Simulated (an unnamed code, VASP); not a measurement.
**One calculation of TiO2, two programs**

The input POSCAR:

```
TiO2
1.0
    4.2295744681      0.0000000000      0.0000000000
    0.0000000000      4.2295744681      0.0000000000
    0.0000000000      0.0000000000      2.8731688202
Ti O
2 4
Direct
    0.0000000000      0.0000000000      0.0000000000
    0.5000000000      0.5000000000      0.5000000000
    0.3051400959      0.3051400959      0.0000000000
    0.1948599041      0.8051400959      0.5000000000
    0.6948599041      0.6948599041      0.0000000000
    0.8051400959      0.1948599041      0.5000000000
```

The input INCAR.step1:

```
SYSTEM = TiO2
PREC = Accurate
ENCUT = 520
ISMEAR = 0
SIGMA = 0.05
LREAL = .FALSE.
LASPH = .TRUE.
NELM = 150
LMAXMIX = 4
LDAU = .TRUE.
LDAUTYPE = 2
LDAUL = 2 -1
LDAUU = 4 0
LDAUJ = 0 0
NBANDS = 33
GGA = PE
ALGO = Normal
EDIFF = 1E-4
LWAVE = .TRUE.
LCHARG = .FALSE.
```

Contents of INCAR.step2:

```
SYSTEM = TiO2
PREC = Accurate
ENCUT = 520
EDIFF = 1E-7
ISMEAR = 0
SIGMA = 0.05
LREAL = .FALSE.
LASPH = .TRUE.
NELM = 150
ALGO = Normal
ISIF = 2
LWAVE = .FALSE.
LCHARG = .FALSE.
LMAXMIX = 4
LDAU = .TRUE.
LDAUTYPE = 2
LDAUL = 2 -1
LDAUU = 4 0
LDAUJ = 0 0
LDAUPRINT = 1
METAGGA = R2SCAN
LMIXTAU = .TRUE.
NBANDS = 33
ISTART = 1
```

KPOINTS

```
regular mesh
0
G
  6 6 8
  0 0 0
```

Input for the unnamed code:

```yaml
crystal:
  lattice:
    - [4.2295744681, 0.0, 0.0]
    - [0.0, 4.2295744681, 0.0]
    - [0.0, 0.0, 2.8731688202]
  atoms:
    - { symbol: Ti, position: [0.0, 0.0, 0.0] }
    - { symbol: Ti, position: [0.5, 0.5, 0.5] }
    - { symbol: O, position: [0.3051400959, 0.3051400959, 0.0] }
    - { symbol: O, position: [0.1948599041, 0.8051400959, 0.5] }
    - { symbol: O, position: [0.6948599041, 0.6948599041, 0.0] }
    - { symbol: O, position: [0.8051400959, 0.1948599041, 0.5] }
basis:
  ecutwfc: 500
kpoints:
  mp_grid: { grid: [6, 6, 8] }
hamiltonian:
  xc: r2scan
  hubbard: { sites: [{ species: Ti, l: d, u_eff: 4.0 }] }
scf:
  occupations: { method: gaussian, width: 0.05 }
output:
  forces: true
  stress: true
  eigenvalues: true
```

Change from the starting cell: strain -0.080 along x and y, -0.040 along z, atoms carried along.

Alike in both runs: task single point; functional r2SCAN; k mesh 6 × 6 × 8; occupations gaussian, width 0.05 eV; no spin polarisation; Hubbard terms Ti d U = 4.0 eV.

|  | VASP | unnamed code |
| --- | --- | --- |
| version | VASP 6.6.1 | unnamed code |
| potentials or method | VASP PAW PBE potentials, release 64 (Ti_sv, O) | scalar-relativistic, plane waves, PAW |
| plane-wave cutoff (eV) | 520 | 500 |
| valence electrons in the cell | 48 | 48 |

VASP gave:

| Quantity | Value |
| --- | --- |
| gap on the k mesh at the Fermi level (eV) | 3.37 |
| least direct gap on the mesh (eV) | 3.37 |
| pressure (GPa) | 84.9 |
| traceless stress, the component that is largest in VASP (GPa) | 1.20 |
| rms of the force components (eV/Å) | 0.330 |

**Question.** Which values does the unnamed code return?

**Answer.** gap on the k mesh at the Fermi level (eV): 3.32; least direct gap on the mesh (eV): 3.32; pressure (GPa): 75.9; traceless stress, the component that is largest in VASP (GPa): -0.21; rms of the force components (eV/Å): 0.286.

VASP's potentials were made for PBE, not for r2SCAN. The programs project onto different local orbitals, so the same U acts differently, and such runs can settle in different states. Atom by atom the forces differ by 0.045 eV/Å (rms over components). The pressures are high and differ by over a tenth, so treat them with care.

Noted on VASP's run: the cell as given lies far from equilibrium.

How long it took:

- unnamed code: 6.3 s of wall time on 2 threads of an AMD EPYC 7R43 (Zen 3), started by `dft run input.yaml --threads 2 --pin off --max-ram 5120MiB --backend cpu --events-out ev --progress --plain --runs-dir out`.

Each run was timed once on a shared host, so it is rough. A time includes anything else that the run computed. The unnamed code was a development build. These times show the scale of the cost.
